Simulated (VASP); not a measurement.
# NiNF3 (Pm-3m) in VASP: relaxation of cell and atoms with r2SCAN

Aim: the relaxation of cell and atoms of NiNF3 with r2SCAN.

All numbers are computed with VASP 6.6.1; they aren't measurements. Logs are shortened: lines on timing, memory, paths and dates and some standing lists are left out, and cuts for length are marked.

**1. The cell of the first run**

Symmetry: Pm-3m, No. 221, cubic system. Conventional cell: a = 3.930 Å, b = 3.930 Å, c = 3.930 Å, α = 90.00°, β = 90.00°, γ = 90.00°. Ni (site symmetry m-3m) has 12 F at 2.78 Å and 8 N at 3.40 Å within 3.7 Å. Within 2.6 Å of N (site symmetry m-3m) lie 6 F at 1.97 Å. Within 2.6 Å of F (site symmetry 4/mmm) lie 2 N at 1.97 Å.

**2. Relaxation of cell and atoms, r2SCAN, collinear spin, ferromagnetic start**

Contents of POSCAR:

```
NiNF3
1.0
    3.9300000000      0.0000000000      0.0000000000
    0.0000000000      3.9300000000      0.0000000000
    0.0000000000      0.0000000000      3.9300000000
Ni N F
1 1 3
Direct
    0.0000000000      0.0000000000      0.0000000000
    0.5000000000      0.5000000000      0.5000000000
    0.5000000000      0.5000000000      0.0000000000
    0.0000000000      0.5000000000      0.5000000000
    0.5000000000      0.0000000000      0.5000000000
```

Contents of INCAR.step1:

```
PREC = Accurate
ENCUT = 600
ISMEAR = 1
SIGMA = 0.1
LREAL = F
LASPH = T
NELM = 150
ISPIN = 2
MAGMOM = 1.5 0 0 0 0
LMAXMIX = 4
GGA = PE
ALGO = Normal
EDIFF = 1E-4
LWAVE = T
LCHARG = F
```

Contents of INCAR.step2:

```
PREC = Accurate
ENCUT = 600
EDIFF = 1E-7
ISMEAR = 1
SIGMA = 0.1
LREAL = F
LASPH = T
NELM = 150
ALGO = Normal
ISIF = 3
LWAVE = F
LCHARG = F
ISPIN = 2
MAGMOM = 1.5 0 0 0 0
LORBIT = 11
LMAXMIX = 4
METAGGA = R2SCAN
LMIXTAU = T
IBRION = 2
NSW = 80
EDIFFG = -0.02
ISTART = 1
```

Contents of KPOINTS:

```
Automatic mesh
0
Gamma
  6 6 6
```

Potentials or basis: VASP PAW PBE potentials, release 64 (Ni, N, F).

Run with:

```sh
> cat potpaw_PBE.64/Ni/POTCAR potpaw_PBE.64/N/POTCAR potpaw_PBE.64/F/POTCAR > POTCAR
> cp INCAR.step1 INCAR
> mpirun -np 1 vasp_std > vasp.out
> cp INCAR.step2 INCAR
> mpirun -np 1 vasp_std > vasp.out
```

OUTCAR:

```text
PREC = Accurate
   ENCUT = 600
   EDIFF = 1E-7
   ISMEAR = 1
   LREAL = F
   LASPH = T
   NELM = 150
   ISIF = 3
   ISPIN = 2
   LORBIT = 11
   METAGGA = R2SCAN
   IBRION = 2
   NSW = 80
   EDIFFG = -0.02
   ISTART = 1

 ion  position               nearest neighbor table
   1  0.000  0.000  0.000-
   2  0.500  0.500  0.500-
   3  0.500  0.500  0.000-
   4  0.000  0.500  0.500-
   5  0.500  0.000  0.500-

  LATTYP: Found a simple cubic cell.
 ALAT       =     3.9300000000

  Lattice vectors:

 A1 = (   3.9300000000,   0.0000000000,   0.0000000000)
 A2 = (   0.0000000000,   3.9300000000,   0.0000000000)
 A3 = (   0.0000000000,   0.0000000000,   3.9300000000)

Analysis of symmetry for initial positions (statically):
=====================================================================
 Subroutine PRICEL returns:
 Original cell was already a primitive cell.

 Routine SETGRP: Setting up the symmetry group for a
 simple cubic supercell.

 Subroutine GETGRP returns: Found 48 space group operations
 (whereof 48 operations were pure point group operations)
 out of a pool of 48 trial point group operations.

The static configuration has the point symmetry O_h .

Analysis of symmetry for dynamics (positions and initial velocities):
=====================================================================
 Subroutine PRICEL returns:
 Original cell was already a primitive cell.

 Routine SETGRP: Setting up the symmetry group for a
 simple cubic supercell.

 Subroutine GETGRP returns: Found 48 space group operations
 (whereof 48 operations were pure point group operations)
 out of a pool of 48 trial point group operations.

The dynamic configuration has the point symmetry O_h .

Analysis of structural, dynamic, and magnetic symmetry:
=====================================================================
 Subroutine PRICEL returns:
 Original cell was already a primitive cell.

 Routine SETGRP: Setting up the symmetry group for a
 simple cubic supercell.

 Subroutine GETGRP returns: Found 48 space group operations
 (whereof 48 operations were pure point group operations)
 out of a pool of 48 trial point group operations.

The overall configuration has the point symmetry O_h .

 Subroutine INISYM returns: Found 48 space group operations
 (whereof 48 operations are pure point group operations),
 and found     1 'primitive' translations

----------------------------------------------------------------------------------------

                                     Primitive cell

  volume of cell :      60.6985

  direct lattice vectors                    reciprocal lattice vectors
     3.930000000  0.000000000  0.000000000     0.254452926  0.000000000  0.000000000
     0.000000000  3.930000000  0.000000000     0.000000000  0.254452926  0.000000000
     0.000000000  0.000000000  3.930000000     0.000000000  0.000000000  0.254452926

  length of vectors
     3.930000000  3.930000000  3.930000000     0.254452926  0.254452926  0.254452926

  position of ions in fractional coordinates (direct lattice)
     0.000000000  0.000000000  0.000000000
     0.500000000  0.500000000  0.500000000
     0.500000000  0.500000000  0.000000000
     0.000000000  0.500000000  0.500000000
     0.500000000  0.000000000  0.500000000

  ion indices of the primitive-cell ions
   primitive index   ion index
                 1           1
                 2           2
                 3           3
                 4           4
                 5           5

----------------------------------------------------------------------------------------

 KPOINTS: Automatic mesh

Automatic generation of k-mesh.
 Grid dimensions read from file:
 generate k-points for:    6    6    6

 Generating k-lattice:

  Cartesian coordinates                     Fractional coordinates (reciprocal lattice)
     0.042408821  0.000000000  0.000000000     0.166666667  0.000000000  0.000000000
     0.000000000  0.042408821  0.000000000     0.000000000  0.166666667  0.000000000
     0.000000000  0.000000000  0.042408821     0.000000000  0.000000000  0.166666667

  Length of vectors
     0.042408821  0.042408821  0.042408821

  Shift w.r.t. Gamma in fractional coordinates (k-lattice)
     0.000000000  0.000000000  0.000000000

 Subroutine IBZKPT returns following result:
 ===========================================

 Found     20 irreducible k-points:

 Following reciprocal coordinates:
            Coordinates               Weight
  0.000000  0.000000  0.000000      1.000000
  0.166667  0.000000  0.000000      6.000000
  0.333333  0.000000  0.000000      6.000000
  0.500000  0.000000  0.000000      3.000000
  0.166667  0.166667  0.000000     12.000000
  0.333333  0.166667  0.000000     24.000000
[... 12 lines left out ...]
  0.500000  0.500000  0.333333      6.000000
  0.500000  0.500000  0.500000      1.000000
   k-points           NKPTS =     20   k-points in BZ     NKDIM =     20   number of bands    NBANDS=     23
   number of dos      NEDOS =    301   number of ions     NIONS =      5
   total plane-waves  NPLWV =  32768
   dimension x,y,z NGX =    32 NGY =   32 NGZ =   32
   dimension x,y,z NGXF=    64 NGYF=   64 NGZF=   64
   ions per type =               1   1   3
   NGX,Y,Z   is equivalent  to a cutoff of  13.54, 13.54, 13.54 a.u.
   NGXF,Y,Z  is equivalent  to a cutoff of  27.07, 27.07, 27.07 a.u.
 SYSTEM =  unknown system
   PREC   = accura    normal or accurate (medium, high low for compatibility)
   ISTART =      1    job   : 0-new  1-cont  2-samecut
   ICHARG =      0    charge: 1-file 2-atom 10-const
   ISPIN  =      2    spin polarized calculation?
   LNONCOLLINEAR =      F non collinear calculations
   LSORBIT =      F    spin-orbit coupling
   LASPH  =      T    aspherical Exc in radial PAW
   ENCUT  =  600.0 eV  44.10 Ry    6.64 a.u.   7.85  7.85  7.85*2*pi/ulx,y,z
   NELM   =    150;   NELMIN=  2; NELMDL=  0     # of ELM steps
   EDIFF  = 0.1E-06   stopping-criterion for ELM
   LREAL  =      F    real-space projection
   EDIFFG = -.2E-01   stopping-criterion for IOM
   NSW    =     80    number of steps for IOM
   IBRION =      2    ionic relax: 0-MD 1-quasi-New 2-CG
   NFREE  =      1    steps in history (QN), initial steepest desc. (CG)
   ISIF   =      3    stress and relaxation
   ISYM   =      2    0-nonsym 1-usesym 2-fastsym
   POTIM  = 0.5000    time-step for ionic-motion
   TEBEG  =    0.0;   TEEND  =   0.0 temperature during run
   PSTRESS=    0.0 pullay stress
   NELECT =      36.0000    total number of electrons
   NUPDOWN=      -1.0000    fix difference up-down
   EMIN   =  10.00;   EMAX   =-10.00  energy-range for DOS
   EFERMI =   0.00;   METHOD = LEGACY
   ISMEAR =     1;   SIGMA  =   0.10  broadening in eV -4-tet -1-fermi 0-gaus
   EFERMI_NEDOS =   21; number of points for ismear=-14 and -15
   IALGO  =     38    algorithm
   IMIX   =      4    mixing-type and parameters
     AMIX     =   0.40;   BMIX     =  1.00
     AMIX_MAG =   1.60;   BMIX_MAG =  1.00
  volume/ion in A,a.u.               =      12.14        81.92
  Fermi-wavevector in a.u.,A,eV,Ry     =   1.375466  2.599253 25.740944  1.891906
  Thomas-Fermi vector in A             =   2.500799
   LORBIT       =     11    0 simple, 1 ext, 2 COOP (PROOUT), +10 PAW based schemes
   METAGGA = R2SCAN    functional components
   LHFCALC =     F    Hartree Fock is set to
   AEXX    =    0.0000 exact exchange contribution
   IVDW    =     0    specifies the selected vdW correction
   LEPSILON=     F    determine dielectric tensor
   LRPA    =     F    only Hartree local field effects (RPA)
 conjugate gradient relaxation of ions
 spin polarized calculation
 Methfessel and Paxton  Order N= 1 SIGMA  =   0.10
  energy-cutoff  :      600.00
  volume of cell :       60.70
 maximum number of plane-waves:      2048
 NGX is ok and might be reduce to    32

--------------------------------------- Ionic step        1  -------------------------------------------

 number of electron      35.9999958 magnetization      -0.1504957

 number of electron      35.9999959 magnetization       1.3501967

 Free energy of the ion-electron system (eV)
  ---------------------------------------------------
  ext. energy  EPLUGINS =         0.00000000
  ---------------------------------------------------
  free energy    TOTEN  =       -27.45494963 eV

  energy without entropy =      -27.43911929  energy(sigma->0) =      -27.44967285

------------------------ aborting loop because EDIFF is reached ----------------------------------------

  FORCE on cell =-STRESS in cart. coord.  units (eV):
  Direction    XX          YY          ZZ          XY          YZ          ZX
  --------------------------------------------------------------------------------------
  -------------------------------------------------------------------------------------
  Total       -4.2607977     -4.2607977     -4.2607977     -0.0000000     -0.0000000      0.0000000
  in kB     -112.4666715   -112.4666715   -112.4666715     -0.0000000     -0.0000000      0.0000000
  external PRESSURE =    -112.4666715 kB  Pullay stress =       0.0000000 kB
[... 63 lines left out ...]
  energy  without entropy=      -27.7792251525  energy(sigma->0) =      -27.78622981

--------------------------------------- Ionic step        3  -------------------------------------------

 number of electron      36.0000026 magnetization       1.3774501

 Free energy of the ion-electron system (eV)
  ---------------------------------------------------
  ext. energy  EPLUGINS =         0.00000000
  ---------------------------------------------------
  free energy    TOTEN  =       -27.80079446 eV

  energy without entropy =      -27.79081969  energy(sigma->0) =      -27.79746954

 E-fermi :   3.5312     XC(G=0): -11.3290

 val. band max:        3.5256248749   @ k =   0.3333   0.1667   0.1667
 cond. band min:       3.5342002191   @ k =   0.3333   0.1667   0.0000
 fundamental gap:      0.0085753443
 Fermi energy:         3.5311663073

 spin component 1

 k-point     1 :       0.0000    0.0000    0.0000
  band No.  band energies     occupation
      1     -23.3237      1.00000
      2     -21.6855      1.00000
      3     -21.6855      1.00000
      4     -10.0403      1.00000
      5      -5.7440      1.00000
      6      -5.7440      1.00000
[... 493 lines left out ...]
      6      -3.6746      1.00000
[... 15 lines left out ...]
     22       6.1058      0.00000
     23      12.2365      0.00000
 Fermi energy:         3.5311663073

 spin component 2

 k-point     1 :       0.0000    0.0000    0.0000
  band No.  band energies     occupation
      1     -23.2903      1.00000
      2     -21.6623      1.00000
      3     -21.6623      1.00000
      4      -9.8076      1.00000
      5      -5.6745      1.00000
      6      -5.6745      1.00000
[... 541 lines left out ...]
  FREE ENERGIE OF THE ION-ELECTRON SYSTEM (eV)
  ---------------------------------------------------
  free  energy   TOTEN  =       -27.8007944649 eV

  energy  without entropy=      -27.7908196876  energy(sigma->0) =      -27.79746954

 reached required accuracy - stopping structural energy minimisation

 total charge

# of ion       s       p       d       tot
------------------------------------------
    1        0.088   0.069   8.393   8.551
    2        1.466   1.775   0.000   3.241
    3        1.764   4.236   0.000   6.000
    4        1.764   4.236   0.000   6.000
    5        1.764   4.236   0.000   6.000
--------------------------------------------------
tot          6.846  14.552   8.393  29.791

 magnetization (x)

# of ion       s       p       d       tot
------------------------------------------
    1        0.001   0.001   1.230   1.233
    2       -0.001   0.085   0.000   0.085
    3        0.000   0.010   0.000   0.010
    4        0.000   0.010   0.000   0.010
    5        0.000   0.010   0.000   0.010
--------------------------------------------------
tot          0.001   0.117   1.230   1.348
```

It took 22 min on 1 thread of Intel Xeon 8259CL, shared host; peak memory 0.27 GiB.

What came out:

```yaml
Free_energy: -27.8008 eV
Relaxed_volume: 10.45 Å³/atom
Relaxed_cell: a = 3.738 Å, b = 3.738 Å, c = 3.738 Å, α = 90.00°, β = 90.00°, γ = 90.00°
Space_group_after_relaxing_to_0.1_Å: Pm-3m (No. 221)
Energy_gained_by_relaxing: 69.2 meV/atom
Ionic_steps: 3
Pressure_after_relaxing: -0.3 GPa
Net_moment: 1.38 μB per cell
Site_moments: Ni +1.23; N +0.09; F +0.01 μB
Valence_electrons_inside_the_program's_atomic_spheres: Ni 8.55; N 3.24; F 6.00
```

The path:
| step | energy change (eV) | largest force (eV/Å) | pressure (GPa) | volume (Å³) |
| --- | --- | --- | --- | --- |
| 1 | 0.0000 | 0.0000 | -11.25 | 60.70 |
| 2 | -0.3348 | 0.0000 | -2.54 | 53.52 |
| 3 | -0.3458 | 0.0000 | -0.30 | 52.24 |

Final structure:
```
Ni N F
1.0
     3.73834    0.00000    0.00000
     0.00000    3.73834    0.00000
     0.00000    0.00000    3.73834
Ni N F
1 1 3
Direct
  0.00000 0.00000 0.00000
  0.50000 0.50000 0.50000
  0.50000 0.50000 0.00000
  0.00000 0.50000 0.50000
  0.50000 0.00000 0.50000
```

Caveat: the PAW data sets were made with another functional, which shifts forces and pressure a little; a cell with one magnetic atom can't hold antiferromagnetic order, which such compounds often take; semilocal functionals often make such compounds metallic where correlation or magnetic order opens a gap, which also shifts bond lengths. With open d or f shells a metallic result of r2SCAN can be an artefact of self-interaction; +U or a hybrid may open a gap.
